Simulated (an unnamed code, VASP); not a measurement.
# Two plane-wave programs on PbF2

```
Pb F
1.0
     0.05582    2.94581    2.94581
     2.94581    0.05582    2.94581
     3.00163    3.00163    0.00000
Pb F
1 2
Direct
  0.00000 0.00000 0.00000
  0.24560 0.24560 0.25440
  0.75440 0.75440 0.74560
```

Change from the starting cell: shear_xy strain +3.8%.

Alike in both runs: task single point; functional r2SCAN; k mesh 8 × 8 × 8; no spin polarisation.

|  | VASP | unnamed code |
| --- | --- | --- |
| version | VASP 6.6.1 | unnamed code |
| potentials or method | VASP PAW PBE potentials, release 64 (Pb_d, F) | plane waves, PAW |
| plane-wave cutoff (eV) | 660 | 500 |
| occupations | gaussian, width 0.01 eV | fixed |
| valence electrons in the cell | 28 | 28 |

|  | VASP | unnamed code | unnamed code less VASP |
| --- | --- | --- | --- |
| gap on the k mesh at the Fermi level (eV) | 4.92 | 4.91 | -0.004 |
| pressure (GPa) | 1.1 | 1.2 | +0.15 |
| traceless stress, the component that is largest in VASP (GPa) | -0.91 | -0.89 | +0.021 |

VASP's potentials were made for PBE, not for r2SCAN.

Spin-orbit coupling is off throughout.

Cost of the runs:

- unnamed code: 4 s of wall time on 4 threads of an Arm Neoverse V2, started by `dft run input.yaml --threads 4 --pin off --max-ram 5529MiB --backend cpu --events-out ev --progress --plain --runs-dir out`.

Each run was timed once on a host shared with other jobs, which can slow it. A run may also have computed things that aren't shown. The unnamed code was a development build.
